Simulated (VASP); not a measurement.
# BN (F-43m) in VASP: a series of runs, part 2 of 2

VASP 6.6.1.

### 3 Elastic constants, LDA

This run uses another cell than the first one, of 5.59 Å³/atom, 1.024 times its volume.

Input file INCAR:

```
  ALGO = Normal
  EDIFF = 1E-8
  ENCUT = 600
  IBRION = 6
  ISIF = 3
  ISMEAR = 0
  LASPH = T
  LCHARG = T
  LREAL = F
  LWAVE = F
  NELM = 60
  NFREE = 2
  NSW = 1
  POTIM = 0.015
  PREC = Accurate
  SIGMA = 0.01
```

Input file KPOINTS:

```
k-points
0
Gamma
  12 12 12
```

Input file POSCAR:

```
BN
1.0
    0.0000000000      1.7747744547      1.7747744547
    1.7747744547      0.0000000000      1.7747744547
    1.7747744547      1.7747744547      0.0000000000
B N
1 1
Direct
    0.0000000000      0.0000000000      0.0000000000
    0.7500000000      0.7500000000      0.7500000000
```

Potentials or basis: VASP PAW LDA potentials, release 64 (B, N).

The run is started by

```
$ cat potpaw_LDA.64/B/POTCAR potpaw_LDA.64/N/POTCAR > POTCAR
$ mpirun -np 1 vasp_std > vasp.out
```

OUTCAR:

```text
EDIFF = 1E-8
   ENCUT = 600
   IBRION = 6
   ISIF = 3
   ISMEAR = 0
   LASPH = T
   LREAL = F
   NELM = 60
   NFREE = 2
   NSW = 1
   POTIM = 0.015
   PREC = Accurate

 ion  position               nearest neighbor table
   1  0.000  0.000  0.000-   2 1.54   2 1.54   2 1.54   2 1.54
   2  0.750  0.750  0.750-   1 1.54   1 1.54   1 1.54   1 1.54

  LATTYP: Found a face centered cubic cell.
 ALAT       =     3.5495489094

  Lattice vectors:

 A1 = (   0.0000000000,   1.7747744547,   1.7747744547)
 A2 = (   1.7747744547,   0.0000000000,   1.7747744547)
 A3 = (   1.7747744547,   1.7747744547,   0.0000000000)

Analysis of symmetry for initial positions (statically):
[... 687 lines left out ...]
  x    -0.00000    -0.00000    -0.00000     0.00000    -4.28767     0.00000
  y    -0.00000    -0.00000    -0.00000     0.00000     0.00000    -4.28767
  z    -0.00000    -0.00000    -0.00000    -4.28767     0.00000     0.00000

 INTERNAL STRAIN TENSOR FOR ION    2 for displacements in x,y,z  (eV/Angst):
          X           Y           Z          XY          YZ          ZX
  --------------------------------------------------------------------------------
  x     0.00000     0.00000     0.00000     0.00000     4.28773     0.00000
  y     0.00000     0.00000     0.00000     0.00000     0.00000     4.28773
  z     0.00000     0.00000     0.00000     4.28773     0.00000     0.00000

 Eigenvectors and eigenvalues of the dynamical matrix
 ----------------------------------------------------

   1 f  =   33.123577 THz   208.121571 2PiTHz 1104.883595 cm-1   136.988045 meV
             X         Y         Z           dx          dy          dz
      0.000000  0.000000  0.000000     0.751219   -0.000000    0.000000
      2.662162  2.662162  2.662162    -0.660053    0.000000    0.000000
[... 21 lines left out ...]
   6 f/i=    0.001541 THz     0.009683 2PiTHz    0.051406 cm-1     0.006374 meV
             X         Y         Z           dx          dy          dz
      0.000000  0.000000  0.000000    -0.028022    0.659458    0.000000
      2.662162  2.662162  2.662162    -0.031893    0.750541    0.000000

--------------------------------------------------------------------------------------------------------

 ELASTIC MODULI CONTR FROM IONIC RELAXATION (kBar)
 Direction    XX          YY          ZZ          XY          YZ          ZX
 --------------------------------------------------------------------------------
 XX          -0.0000     -0.0000     -0.0000     -0.0000     -0.0000     -0.0000
 YY          -0.0000     -0.0000     -0.0000     -0.0000     -0.0000     -0.0000
 ZZ          -0.0000     -0.0000     -0.0000     -0.0000     -0.0000     -0.0000
 XY          -0.0000     -0.0000     -0.0000    -96.1988     -0.0000     -0.0000
 YZ          -0.0000     -0.0000     -0.0000     -0.0000    -96.1988     -0.0000
 ZX          -0.0000     -0.0000     -0.0000     -0.0000     -0.0000    -96.1988
 --------------------------------------------------------------------------------

 TOTAL ELASTIC MODULI (kBar)
 Direction    XX          YY          ZZ          XY          YZ          ZX
 --------------------------------------------------------------------------------
 XX        8627.9723   2166.6208   2166.6208      0.0000      0.0000     -0.0000
 YY        2166.6208   8627.9723   2166.6208     -0.0000      0.0000     -0.0000
 ZZ        2166.6208   2166.6208   8627.9723      0.0000      0.0000      0.0000
 XY           0.0000     -0.0000      0.0000   5053.4693     -0.0000     -0.0000
 YZ           0.0000      0.0000      0.0000     -0.0000   5053.4693     -0.0000
 ZX          -0.0000     -0.0000      0.0000     -0.0000     -0.0000   5053.4693
 --------------------------------------------------------------------------------
```

stdout:

```text
POSCAR found type information on POSCAR B N
 POSCAR found :  2 types and       2 ions
 scaLAPACK will be used
 LDA part: xc-table for (Slater(with rela. corr.)+CA(PZ))
 , standard interpolation
 POSCAR, INCAR and KPOINTS ok, starting setup
 FFT: planning ... GRIDC
 FFT: planning ... GRID_SOFT
 FFT: planning ... GRID
 WAVECAR not read
 entering main loop
 Found     2 degrees of freedom:
 Adding 6 more for cell shape distortion
 Finite differences POTIM= 0.01500 DOF=   8
 bond charge predicted
 Finite differences progress:
 bond charge predicted
 Finite differences progress:
 bond charge predicted
 Finite differences progress:
 bond charge predicted
 Finite differences progress:
 bond charge predicted
 Finite differences progress:
 bond charge predicted
 Finite differences progress:
 bond charge predicted
 Finite differences progress:
 bond charge predicted
 Finite differences progress:
 bond charge predicted
 Finite differences progress:
 bond charge predicted
 Finite differences progress:
 bond charge predicted
 Finite differences progress:
 bond charge predicted
 Finite differences progress:
 bond charge predicted
 Finite differences progress:
 bond charge predicted
 Finite differences progress:
 bond charge predicted
 Finite differences progress:
 bond charge predicted
 Finite differences progress:
```

Wall time 2.5 min (1 thread of AMD EPYC 9R45 (Zen 5), shared host); peak memory 0.19 GiB.

Results:

```yaml
Elastic_constants_C11_C12_C44: 875, 228, 505 GPa
Voigt_bulk_modulus: 444 GPa
Highest_phonon_frequency_at_Γ_LO-TO_splitting_left_out: 1105 cm⁻¹
```

Phonon frequencies in cm⁻¹ (negative: imaginary):
| q point | frequencies |
| --- | --- |
| (0.000, 0.000, 0.000) | 0 0 0 1105 1105 1105 |

Elastic tensor in Voigt notation (GPa, in the Cartesian axes of the cell as first typed):
```
875 228 228   0   0   0
228 875 228   0   0   0
228 228 875   0   0   0
  0   0   0 505   0   0
  0   0   0   0 505   0
  0   0   0   0   0 505
```

Clamped-ion elastic tensor (GPa):
```
875 228 228   0   0   0
228 875 228   0   0   0
228 228 875   0   0   0
  0   0   0 515   0   0
  0   0   0   0 515   0
  0   0   0   0   0 515
```

On the elastic constants: the cell is under a pressure of 11.8 GPa, the mean of the first three numbers on OUTCAR's first "in kB" line. VASP's IBRION = 6 tables leave the pressure out of the nine constants of the upper-left block (C11, C12, …, C33). This is a convention, and it matters only for a stressed cell: the moduli and the test of stability need the slopes of stress against strain, which include it. So 11.8 GPa was added to those nine, and the others, such as C44, are unchanged. That makes C11 875 GPa in place of 863, and the Voigt bulk modulus 444 GPa in place of 432. The table in the OUTCAR excerpt is as VASP printed it.

Caveat: the cell is under stress, which shifts elastic constants.

### 4 Elastic constants, LDA

This run uses another cell than the first one, of 5.67 Å³/atom, 1.039 times its volume.

Input file INCAR:

```
PREC = Accurate
ENCUT = 600
EDIFF = 1E-8
ISMEAR = 0
SIGMA = 0.01
LREAL = False
LASPH = True
NELM = 100
ALGO = Normal
ISIF = 3
LWAVE = False
LCHARG = True
GGA = CA
NBANDS = 11
IBRION = 6
NFREE = 2
POTIM = 0.015
NSW = 1
```

Input file KPOINTS:

```
regular mesh
0
Gamma
  12 12 12
```

Input file POSCAR:

```
BN
1.0
    0.0000000000      1.7830345724      1.7830345724
    1.7830345724      0.0000000000      1.7830345724
    1.7830345724      1.7830345724      0.0000000000
B N
1 1
Direct
    0.0000000000      0.0000000000      0.0000000000
    0.7500000000      0.7500000000      0.7500000000
```

Potentials or basis: VASP PAW LDA potentials, release 64 (B, N).

The run is started by

```
$ cat potpaw_LDA.64/B/POTCAR potpaw_LDA.64/N/POTCAR > POTCAR
$ mpirun -np 1 vasp_std > vasp.out
```

OUTCAR:

```text
PREC = Accurate
   ENCUT = 600
   EDIFF = 1E-8
   ISMEAR = 0
   LREAL = False
   LASPH = True
   NELM = 100
   ISIF = 3
   GGA = CA
   IBRION = 6
   NFREE = 2
   POTIM = 0.015
   NSW = 1

 ion  position               nearest neighbor table
   1  0.000  0.000  0.000-   2 1.54   2 1.54   2 1.54   2 1.54
   2  0.750  0.750  0.750-   1 1.54   1 1.54   1 1.54   1 1.54

[... 785 lines left out ...]
      0.000000  0.000000  0.000000    -0.560861   -0.499771    0.000000
      2.674552  2.674552  2.674552     0.492790    0.439115    0.000000
[... 21 lines left out ...]
   6 f/i=    0.001730 THz     0.010873 2PiTHz    0.057723 cm-1     0.007157 meV
             X         Y         Z           dx          dy          dz
      0.000000  0.000000  0.000000    -0.644539   -0.142245    0.000000
      2.674552  2.674552  2.674552    -0.733571   -0.161894    0.000000

--------------------------------------------------------------------------------------------------------

 ELASTIC MODULI CONTR FROM IONIC RELAXATION (kBar)
 Direction    XX          YY          ZZ          XY          YZ          ZX
 --------------------------------------------------------------------------------
 XX          -0.0000     -0.0000     -0.0000     -0.0000     -0.0000      0.0000
 YY          -0.0000     -0.0000      0.0000     -0.0000     -0.0000     -0.0000
 ZZ          -0.0000      0.0000     -0.0000     -0.0000     -0.0000      0.0000
 XY          -0.0000     -0.0000     -0.0000    -67.1178     -0.0000      0.0000
 YZ          -0.0000     -0.0000     -0.0000     -0.0000    -67.1178      0.0000
 ZX           0.0000     -0.0000      0.0000      0.0000      0.0000    -67.1178
 --------------------------------------------------------------------------------

 TOTAL ELASTIC MODULI (kBar)
 Direction    XX          YY          ZZ          XY          YZ          ZX
 --------------------------------------------------------------------------------
 XX        8420.0247   2038.7911   2038.7911     -0.0000      0.0000      0.0000
 YY        2038.7911   8420.0247   2038.7911     -0.0000      0.0000     -0.0000
 ZZ        2038.7911   2038.7911   8420.0247     -0.0000      0.0000     -0.0000
 XY          -0.0000     -0.0000     -0.0000   4900.5754     -0.0000      0.0000
 YZ           0.0000      0.0000      0.0000     -0.0000   4900.5754      0.0000
 ZX           0.0000     -0.0000     -0.0000      0.0000      0.0000   4900.5754
 --------------------------------------------------------------------------------
```

It took 3.1 min on 1 thread of AMD EPYC 9R45 (Zen 5), shared host; peak memory 0.19 GiB.

What came out:

- Elastic constants C11, C12, C44: 848, 210, 490 GPa
- Voigt bulk modulus: 422 GPa
- Highest phonon frequency at Γ, LO-TO splitting left out: 1086 cm⁻¹

Phonon frequencies in cm⁻¹ (negative: imaginary):
```tsv
q point	frequencies
(0.000, 0.000, 0.000)	0 0 0 1086 1086 1086
```

Elastic tensor in Voigt notation (GPa, in the Cartesian axes of the cell as first typed):
```
848 210 210   0   0   0
210 848 210   0   0   0
210 210 848   0   0   0
  0   0   0 490   0   0
  0   0   0   0 490   0
  0   0   0   0   0 490
```

Clamped-ion elastic tensor (GPa):
```
848 210 210   0   0   0
210 848 210   0   0   0
210 210 848   0   0   0
  0   0   0 497   0   0
  0   0   0   0 497   0
  0   0   0   0   0 497
```

On the elastic constants: here the cell is under a pressure of 5.8 GPa, so 5.8 GPa was added to the nine constants of the upper-left block (C11, C12, …, C33). That makes C11 848 GPa in place of 842, and the Voigt bulk modulus 422 GPa in place of 417. The table in the OUTCAR excerpt is as VASP printed it.

Caveat: the cell is under stress, which shifts elastic constants.
